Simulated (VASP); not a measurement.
FeO: single point with PBE+U

The system is FeO.

```
Fe O
1.0
     3.22180    0.00000    0.00000
     1.60790    2.83451    0.00000
     0.14604    0.24775    5.56642
Fe O
2 2
Direct
  0.50000 0.50000 0.00000
  0.50000 0.50000 0.50000
  0.16376 0.17093 0.25570
  0.83624 0.82907 0.74430
```

* Program: VASP 6.6.1
* Task: single point
* Functional: PBE
* Potentials or basis: VASP PAW PBE potentials, release 64 (Fe, O)
* Cutoff: 520 eV
* k mesh: 10 × 10 × 6
* Occupations: gaussian, width 0.02 eV
* Spin: no spin polarisation
* Hubbard terms: Fe d U = 5.3 eV
* Dipole correction: no
* Further INCAR settings: ALGO = Normal; EDIFF = 1e-06; NBANDS = 22

```yaml
Pressure: -32.3 GPa
Largest_force: 0.201 eV/Å
Band_gap_on_the_k_mesh: 2.27 eV (least direct gap 2.28 eV)
```

Forces on the atoms (eV/Å):
```
Fe   0.000  0.000  0.000
Fe   0.000  0.000  0.000
O    0.013  0.042 -0.196
O   -0.013 -0.042  0.196
```

Stress tensor (GPa, compression positive):
```
-30.49   0.16  -0.39
  0.16 -31.20  -0.39
 -0.39  -0.39 -35.23
```

Levels at points of the mesh, in eV from the valence-band top:
```tsv
k point	band 10	band 11	band 12	band 13	band 14	band 15	band 16	band 17	band 18	band 19
(0.00, 0.00, 0.00)	-0.69	-0.36	-0.12	-0.10	-0.01	2.27	3.33	3.39	4.33	4.39
(0.50, 0.00, 0.00)	-0.87	-0.83	-0.46	-0.35	-0.30	3.32	3.54	4.45	4.60	7.17
(0.00, 0.50, 0.00)	-0.86	-0.86	-0.42	-0.38	-0.32	3.34	3.53	4.48	4.54	7.24
(0.50, 0.50, 0.00)	-0.85	-0.79	-0.46	-0.37	-0.30	3.34	3.52	4.50	4.57	7.19
(0.00, 0.00, 0.50)	-0.74	-0.54	-0.51	-0.37	-0.36	3.60	3.84	3.95	4.11	4.75
(0.50, 0.00, 0.50)	-1.01	-0.55	-0.48	-0.41	-0.37	3.70	3.91	4.00	4.13	7.27
(0.00, 0.50, 0.50)	-1.01	-0.62	-0.45	-0.41	-0.36	3.74	3.91	4.01	4.10	7.17
(0.50, 0.50, 0.50)	-0.97	-0.56	-0.48	-0.46	-0.32	3.74	3.87	3.99	4.17	7.29
```

Eigenvalues of the final occupation matrices:
```tsv
site	spin	trace	eigenvalues
site 1 d	1	3.08	0.09 0.11 0.96 0.96 0.96
site 1 d	2	3.08	0.09 0.11 0.96 0.96 0.96
site 2 d	1	3.09	0.09 0.11 0.96 0.96 0.96
site 2 d	2	3.09	0.09 0.11 0.96 0.96 0.96
```

It took 9.7 min on 1 thread of Intel Xeon 8259CL, with other jobs on the host, peak memory 0.4 GiB.

Caveat: the cell stands under tension; the run has no spin polarisation. Spin polarisation is off, so any magnetic state and its effect on volume and gap are missing.
